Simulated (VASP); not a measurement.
# Rh (Cm) in VASP: single point with PBEsol

Aim: the single point of Rh with PBEsol.

Program: VASP 6.6.1. These are calculated values, not measurements. Logs are shortened: lines on timing, memory, paths and dates and some standing lists are left out, and cuts for length are marked.

## 1. The cell of the first run

The structure is monoclinic, space group Cm (No. 8). Conventional cell: a = 4.634 Å, b = 2.676 Å, c = 17.576 Å, α = 90.00°, β = 96.73°, γ = 90.00°. Within 3.5 Å of Rh (site symmetry m) lie 12 Rh at 2.67 to 2.68 Å. Within 3.0 Å of Rh (site symmetry m) lie 10 Rh at 2.24 to 2.68 Å. Rh (site symmetry m) has 12 Rh at 2.67 to 2.68 Å within 3.5 Å. Rh (site symmetry m) has 12 Rh at 2.67 to 2.68 Å within 3.5 Å. Within 3.5 Å of Rh (site symmetry m) lie 12 Rh at 2.67 to 2.68 Å. Within 3.5 Å of Rh (site symmetry m) lie 12 Rh at 2.67 to 2.68 Å. Within 3.0 Å of Rh (site symmetry m) lie 10 Rh at 2.24 to 2.68 Å. Rh (site symmetry m) has 12 Rh at 2.67 to 2.68 Å within 3.5 Å.

## 2. Single point, PBEsol (the part above a cut slid along it)

The input, INCAR:

```
PREC = Accurate ; ENCUT = 500
EDIFF = 1E-6 ; ISMEAR = 0
SIGMA = 0.15 ; LREAL = F
LASPH = T ; NELM = 120
ALGO = Normal ; ISIF = 2
LWAVE = F ; LCHARG = F
GGA = PS ; NBANDS = 70
GGA_COMPAT = F ; KPAR = 4
```

The input, KPOINTS:

```
Automatic mesh
0
Gamma
  16 16 3
```

The input, POSCAR:

```
Rh
1.0
   -2.6755648902      0.0000000000      0.0000000000
   -1.3377824451     -2.3171071644      0.0000000000
   -2.2296374085     -1.2872817580     17.4550219417
Rh
8
Direct
   -0.3125000000      0.6875000000      0.5625000000
   -0.0347222222      0.9652777778      0.0625000000
   -0.0486111111     -0.0486111111      0.6875000000
    0.2291666667      0.2291666667      0.1875000000
   -0.4513888889     -0.4513888889      0.8125000000
   -0.1736111111     -0.1736111111      0.3125000000
    0.1458333333      0.1458333333      0.9375000000
    0.4236111111      0.4236111111      0.4375000000
```

Potentials or basis: VASP PAW PBE potentials, release 64 (Rh_pv).

The run is started by

```
cat potpaw_PBE.64/Rh_pv/POTCAR > POTCAR
mpirun -np 4 vasp_std > vasp.out
```

OUTCAR:

```text
PREC = Accurate
   ENCUT = 500
   EDIFF = 1E-6
   ISMEAR = 0
   LREAL = F
   LASPH = T
   NELM = 120
   ISIF = 2
   GGA = PS

 ion  position               nearest neighbor table
   1  0.688  0.688  0.562-   8 2.67   3 2.67   3 2.67   8 2.67   3 2.67   8 2.67
   2  0.965  0.965  0.062-   7 2.24   4 2.67   4 2.67   4 2.67   7 3.13   7 3.13
   3  0.951  0.951  0.688-   5 2.67   5 2.67   1 2.67   1 2.67   1 2.67   5 2.67
   4  0.229  0.229  0.188-   6 2.67   6 2.67   2 2.67   2 2.67   2 2.67   6 2.67
   5  0.549  0.549  0.812-   7 2.67   3 2.67   7 2.67   3 2.67   3 2.67   7 2.67
   6  0.826  0.826  0.312-   4 2.67   8 2.67   4 2.67   8 2.67   8 2.67   4 2.67
   7  0.146  0.146  0.938-   2 2.24   5 2.67   5 2.67   5 2.67   2 3.13   2 3.13
   8  0.424  0.424  0.438-   6 2.67   6 2.67   1 2.67   1 2.67   1 2.67   6 2.67

  LATTYP: Found a base centered monoclinic cell.
 ALAT       =     4.6342143288
 B/A-ratio  =     0.5773502692
 C/A-ratio  =     3.7926857853
 COS(beta)  =    -0.1171846205

  Lattice vectors:

 A1 = (  -2.6755648902,  -0.0000000000,   0.0000000000)
 A2 = (  -1.3377824451,  -2.3171071644,   0.0000000000)
 A3 = (   1.7837099268,   1.0298254064,  17.4550219417)

Analysis of symmetry for initial positions (statically):
=====================================================================
 Subroutine PRICEL returns:
 Original cell was already a primitive cell.

 Routine SETGRP: Setting up the symmetry group for a
 base centered monoclinic supercell.

 Subroutine GETGRP returns: Found  2 space group operations
 (whereof  2 operations were pure point group operations)
 out of a pool of  4 trial point group operations.

The static configuration has the point symmetry C_1h.

Analysis of symmetry for dynamics (positions and initial velocities):
=====================================================================
 Subroutine PRICEL returns:
 Original cell was already a primitive cell.

 Routine SETGRP: Setting up the symmetry group for a
 base centered monoclinic supercell.

 Subroutine GETGRP returns: Found  2 space group operations
 (whereof  2 operations were pure point group operations)
 out of a pool of  4 trial point group operations.

The dynamic configuration has the point symmetry C_1h.

 Subroutine INISYM returns: Found  2 space group operations
 (whereof  2 operations are pure point group operations),
 and found     1 'primitive' translations

----------------------------------------------------------------------------------------

                                     Primitive cell

  volume of cell :     108.2136

  direct lattice vectors                    reciprocal lattice vectors
    -2.675564890  0.000000000  0.000000000    -0.373752849  0.215786308 -0.031827835
    -1.337782445 -2.317107164  0.000000000     0.000000000 -0.431572616 -0.031827835
    -2.229637408 -1.287281758 17.455021942     0.000000000  0.000000000  0.057290103

  length of vectors
     2.675564890  2.675564890 17.643870558     0.432744652  0.432744652  0.057290103

  position of ions in fractional coordinates (direct lattice)
     0.687500000  0.687500000  0.562500000
     0.965277778  0.965277778  0.062500000
     0.951388889  0.951388889  0.687500000
     0.229166667  0.229166667  0.187500000
     0.548611111  0.548611111  0.812500000
     0.826388889  0.826388889  0.312500000
     0.145833333  0.145833333  0.937500000
     0.423611111  0.423611111  0.437500000

  ion indices of the primitive-cell ions
   primitive index   ion index
                 1           1
                 2           2
                 3           3
                 4           4
                 5           5
                 6           6
                 7           7
                 8           8

----------------------------------------------------------------------------------------

 KPOINTS: Automatic mesh

Automatic generation of k-mesh.
 Grid dimensions read from file:
 generate k-points for:   16   16    3

 Generating k-lattice:

  Cartesian coordinates                     Fractional coordinates (reciprocal lattice)
    -0.023359553  0.013486644 -0.001989240     0.062500000  0.000000000  0.000000000
     0.000000000 -0.026973288 -0.001989240     0.000000000  0.062500000  0.000000000
     0.000000000  0.000000000  0.019096701     0.000000000  0.000000000  0.333333333

  Length of vectors
     0.027046541  0.027046541  0.019096701

  Shift w.r.t. Gamma in fractional coordinates (k-lattice)
     0.000000000  0.000000000  0.000000000

 Subroutine IBZKPT returns following result:
 ===========================================

 Found    209 irreducible k-points:

 Following reciprocal coordinates:
            Coordinates               Weight
  0.000000  0.000000  0.000000      1.000000
  0.062500  0.000000 -0.000000      4.000000
  0.125000  0.000000 -0.000000      4.000000
  0.187500 -0.000000 -0.000000      4.000000
  0.250000  0.000000 -0.000000      4.000000
  0.312500  0.000000 -0.000000      4.000000
[... 16 lines left out ...]
 -0.125000  0.062500  0.000000      4.000000
 -0.062500  0.062500  0.000000      2.000000
 [... further k-points ...]
   k-points           NKPTS =    209   k-points in BZ     NKDIM =    209   number of bands    NBANDS=     70
   number of dos      NEDOS =    301   number of ions     NIONS =      8
   total plane-waves  NPLWV =  56000
   dimension x,y,z NGX =    20 NGY =   20 NGZ =  140
   dimension x,y,z NGXF=    40 NGYF=   40 NGZF=  280
   ions per type =               8
   NGX,Y,Z   is equivalent  to a cutoff of  12.43, 12.43, 13.19 a.u.
   NGXF,Y,Z  is equivalent  to a cutoff of  24.85, 24.85, 26.38 a.u.
 SYSTEM =  unknown system
   PREC   = accura    normal or accurate (medium, high low for compatibility)
   ISTART =      0    job   : 0-new  1-cont  2-samecut
   ICHARG =      2    charge: 1-file 2-atom 10-const
   ISPIN  =      1    spin polarized calculation?
   LNONCOLLINEAR =      F non collinear calculations
   LSORBIT =      F    spin-orbit coupling
   LASPH  =      T    aspherical Exc in radial PAW
   ENCUT  =  500.0 eV  36.75 Ry    6.06 a.u.   4.88  4.88 32.17*2*pi/ulx,y,z
   NELM   =    120;   NELMIN=  2; NELMDL= -5     # of ELM steps
   EDIFF  = 0.1E-05   stopping-criterion for ELM
   LREAL  =      F    real-space projection
   EDIFFG = 0.1E-04   stopping-criterion for IOM
   NSW    =      0    number of steps for IOM
   IBRION =     -1    ionic relax: 0-MD 1-quasi-New 2-CG
   NFREE  =      0    steps in history (QN), initial steepest desc. (CG)
   ISIF   =      2    stress and relaxation
   ISYM   =      2    0-nonsym 1-usesym 2-fastsym
   POTIM  = 0.5000    time-step for ionic-motion
   TEBEG  =    0.0;   TEEND  =   0.0 temperature during run
   PSTRESS=    0.0 pullay stress
   NELECT =     120.0000    total number of electrons
   NUPDOWN=      -1.0000    fix difference up-down
   EMIN   =  10.00;   EMAX   =-10.00  energy-range for DOS
   EFERMI =   0.00;   METHOD = LEGACY
   ISMEAR =     0;   SIGMA  =   0.15  broadening in eV -4-tet -1-fermi 0-gaus
   EFERMI_NEDOS =   21; number of points for ismear=-14 and -15
   IALGO  =     38    algorithm
   IMIX   =      4    mixing-type and parameters
     AMIX     =   0.40;   BMIX     =  1.00
     AMIX_MAG =   1.60;   BMIX_MAG =  1.00
  volume/ion in A,a.u.               =      13.53        91.28
  Fermi-wavevector in a.u.,A,eV,Ry     =   1.694499  3.202138 39.066761  2.871326
  Thomas-Fermi vector in A             =   2.775713
   LORBIT       =      0    0 simple, 1 ext, 2 COOP (PROOUT), +10 PAW based schemes
   GGA     = PS    functional components
   LHFCALC =     F    Hartree Fock is set to
   AEXX    =    0.0000 exact exchange contribution
   IVDW    =     0    specifies the selected vdW correction
   LEPSILON=     F    determine dielectric tensor
   LRPA    =     F    only Hartree local field effects (RPA)
 non-spin polarized calculation
 Gauss-broadening in eV      SIGMA  =   0.15
  energy-cutoff  :      500.00
  volume of cell :      108.21
 maximum number of plane-waves:      2795
   NGX =  9   NGY =  9   NGZ = 65

 number of electron     120.0000034 magnetization

 Free energy of the ion-electron system (eV)
  ---------------------------------------------------
  ext. energy  EPLUGINS =         0.00000000
  ---------------------------------------------------
  free energy    TOTEN  =       -64.24993413 eV

  energy without entropy =      -64.12089924  energy(sigma->0) =      -64.18541669

 E-fermi :  12.0987     XC(G=0): -14.3116

 val. band max:       12.0983565266   @ k =   0.4375   0.2500   0.3333
 cond. band min:      12.0994361648   @ k =   0.2500   0.1875   0.0000
 fundamental gap:      0.0010796381
 Fermi energy:        12.0987448098

 k-point     1 :       0.0000    0.0000    0.0000
  band No.  band energies     occupation
      1     -35.4549      2.00000
      2     -35.0261      2.00000
      3     -34.9487      2.00000
      4     -34.7441      2.00000
      5     -34.6626      2.00000
      6     -34.4282      2.00000
[... 62 lines left out ...]
     69      12.4292      0.00184
     70      12.4606      0.00065

 k-point     2 :       0.0625    0.0000   -0.0000
  band No.  band energies     occupation
      1     -35.4502      2.00000
      2     -35.0184      2.00000
      3     -34.9414      2.00000
      4     -34.7463      2.00000
      5     -34.6625      2.00000
      6     -34.4394      2.00000
[... 62 lines left out ...]
     69      12.4725      0.00043
     70      12.4922      0.00021

 k-point     3 :       0.1250    0.0000   -0.0000
  band No.  band energies     occupation
      1     -35.4370      2.00000
      2     -34.9960      2.00000
      3     -34.9213      2.00000
      4     -34.7539      2.00000
      5     -34.6675      2.00000
      6     -34.4863      2.00000
[... 1522 lines left out ...]
     69      12.7382      0.00000
     70      14.0305      0.00000

 k-point    24 :      -0.0625    0.0625    0.0000
  band No.  band energies     occupation
      1     -35.4410      2.00000
      2     -35.0024      2.00000
      3     -34.9296      2.00000
      4     -34.7465      2.00000
      5     -34.6692      2.00000
      6     -34.4653      2.00000
[... 62 lines left out ...]
     69      12.5569      0.00002
     70      13.1328      0.00000

 [... further k-points ...]

------------------------ aborting loop because EDIFF is reached ----------------------------------------

  FORCE on cell =-STRESS in cart. coord.  units (eV):
  Direction    XX          YY          ZZ          XY          YZ          ZX
  --------------------------------------------------------------------------------------
  -------------------------------------------------------------------------------------
  Total        0.7784688      0.4983665      6.7125809      0.2425757      0.8203950      1.4209657
  in kB       11.5257653      7.3786579     99.3843746      3.5915003     12.1465117     21.0383746
  external PRESSURE =      39.4295993 kB  Pullay stress =       0.0000000 kB

 VOLUME and BASIS-vectors are now :
 -----------------------------------------------------------------------------
  energy-cutoff  :      500.00
  volume of cell :      108.21
      direct lattice vectors                 reciprocal lattice vectors
    -2.675564890  0.000000000  0.000000000    -0.373752849  0.215786308 -0.031827835
    -1.337782445 -2.317107164  0.000000000     0.000000000 -0.431572616 -0.031827835
    -2.229637408 -1.287281758 17.455021942     0.000000000  0.000000000  0.057290103

 POSITION                                       TOTAL-FORCE (eV/Angst)
 -----------------------------------------------------------------------------------
     -4.01335     -2.31711      9.81845        -0.002643     -0.001526     -0.019801
     -4.01335     -2.31711      1.09094         0.307535      0.177555      3.242254
     -5.35113     -3.08948     12.00033        -0.037502     -0.021652     -0.075015
     -1.33778     -0.77237      3.27282         0.163979      0.094673      0.042687
     -4.01335     -2.31711     14.18221        -0.096347     -0.055626      0.175928
     -4.01335     -2.31711      5.45469        -0.057976     -0.033473     -0.043796
     -2.67556     -1.54474     16.36408        -0.289073     -0.166896     -3.302276
     -2.67556     -1.54474      7.63657         0.012027      0.006944     -0.019981
 -----------------------------------------------------------------------------------
    total drift:                                0.000035      0.000020      0.000042

  FREE ENERGIE OF THE ION-ELECTRON SYSTEM (eV)
  ---------------------------------------------------
  free  energy   TOTEN  =       -64.2499341298 eV

  energy  without entropy=      -64.1208992414  energy(sigma->0) =      -64.18541669
```

Run time: 9.8 min. Hardware: 4 MPI ranks of AMD EPYC 7R13 (Zen 3), shared host; peak memory 0.93 GiB.

What came out:

* Free energy: -64.2499 eV
* Pressure: 3.9 GPa
* Largest force: 3.319 eV/Å
* Band gap on the k mesh: zero (bands 60 and 61 overlap by 2.05 eV)

Forces on the atoms (eV/Å):
```
Rh  -0.003 -0.002 -0.020
Rh   0.308  0.178  3.242
Rh  -0.038 -0.022 -0.075
Rh   0.164  0.095  0.043
Rh  -0.096 -0.056  0.176
Rh  -0.058 -0.033 -0.044
Rh  -0.289 -0.167 -3.302
Rh   0.012  0.007 -0.020
```

Levels at points of the mesh, in eV from the Fermi level:
| k point | band 56 | band 57 | band 58 | band 59 | band 60 | band 61 | band 62 | band 63 |
| --- | --- | --- | --- | --- | --- | --- | --- | --- |
| (0.00, 0.00, 0.00) | -1.38 | -1.36 | -1.22 | -1.12 | -1.06 | -0.98 | -0.94 | -0.77 |
| (0.50, 0.00, 0.00) | 0.58 | 0.61 | 0.65 | 0.68 | 0.74 | 0.79 | 0.84 | 0.85 |
| (0.50, 0.50, 0.00) | 0.57 | 0.58 | 0.60 | 0.65 | 0.73 | 0.80 | 0.84 | 0.85 |

Caveat: the cell differs from its parent crystal (the part above a cut slid along it); the stress differs along the axes, from 1 to 10 GPa; the PAW data sets were made with another functional, which shifts forces and pressure a little.
